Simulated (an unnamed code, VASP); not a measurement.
## Fe2Si in VASP and in the unnamed code

Contents of INCAR:

```
  PREC = Accurate
  ENCUT = 600
  EDIFF = 1E-6
  ISMEAR = -1
  SIGMA = 0.0204
  LREAL = False
  LASPH = True
  NELM = 120
  ALGO = Normal
  ISIF = 2
  LWAVE = False
  LCHARG = False
  NBANDS = 29
  GGA_COMPAT = False
```

The input KPOINTS:

```
Automatic mesh
0
Gamma
  5 5 5
```

POSCAR

```
Fe2Si
1.0
   -2.8255880000      2.8255880000      2.3499560000
    2.8255880000     -2.8255880000      2.3499560000
    2.8255880000      2.8255880000     -2.3499560000
Si Fe
2 4
Direct
    0.2500000000      0.2500000000      0.0000000000
    0.7500000000      0.7500000000      0.0000000000
    0.6661000000      0.1661000000      0.8322000000
    0.1661000000      0.3339000000      0.5000000000
    0.3339000000      0.8339000000      0.1678000000
    0.8339000000      0.6661000000      0.5000000000
```

Input for the unnamed code:

```yaml
crystal:
  lattice:
    - [-2.825588, 2.825588, 2.349956]
    - [2.825588, -2.825588, 2.349956]
    - [2.825588, 2.825588, -2.349956]
  atoms:
    - { symbol: Si, position: [0.25, 0.25, 0.0] }
    - { symbol: Si, position: [0.75, 0.75, 0.0] }
    - { symbol: Fe, position: [0.6661, 0.1661, 0.8322] }
    - { symbol: Fe, position: [0.1661, 0.3339, 0.5] }
    - { symbol: Fe, position: [0.3339, 0.8339, 0.1678] }
    - { symbol: Fe, position: [0.8339, 0.6661, 0.5] }
  symmetry: { tolerance: 0.0003 }
kpoints:
  mp_grid: { grid: [5, 5, 5], shift: [0, 0, 0] }
magnetization:
  spin_polarized: false
scf:
  occupations: { method: fermi_dirac, width: 0.0204 }
  mixing: { algorithm: anderson, beta: 0.9, ndim: 2 }
hamiltonian:
  pseudopotentials: { kind: paw }
  xc: lda
basis:
  ecutwfc: 420
output:
  forces: true
  stress: true
  eigenvalues: true
```

Alike in both runs: task single point; functional LDA; k mesh 5 × 5 × 5; occupations fermi-dirac, width 0.0204 eV; no spin polarisation.

|  | VASP | unnamed code |
| --- | --- | --- |
| version | VASP 6.6.1 | unnamed code |
| potentials or method | VASP PAW LDA potentials, release 64 (Si, Fe), cutoff 600 eV | PAW plane waves |
| valence electrons in the cell | 40 | 72 |

```csv
,VASP,unnamed code,unnamed code less VASP
gap on the k mesh at the Fermi level (eV),none,none,-
rms of the force components (eV/Å),0.171,0.168,-0.0034
```

LDA's correlation is that of Perdew and Zunger in VASP and of Perdew and Wang (1992) in the unnamed code. Atom by atom the forces differ by 0.003 eV/Å (rms over components). A gap of «none» marks a metal or a gap that the smearing closes. VASP's potentials hold 40 valence electrons a cell and the unnamed code's 72, so a difference there can come from the potentials and not from the codes.

Run times:

|  | VASP | unnamed code |
| --- | --- | --- |
| wall time | not given | 9.3 s |
| run on | 1 core | 1 thread |
| processor | Intel Xeon 6975P-C | Intel Xeon Platinum 8375C (Ice Lake) |
| launch command | `mpirun -np 1 vasp_std > vasp.out` | `dft run input.yaml --threads 1 --pin off --max-ram 2560MiB --backend cpu --events-out ev --progress --plain --runs-dir out` |

Each run was timed once on a shared host, so it is rough. A run may also have computed things that aren't shown. The unnamed code was a development build. These times show the scale of the cost.
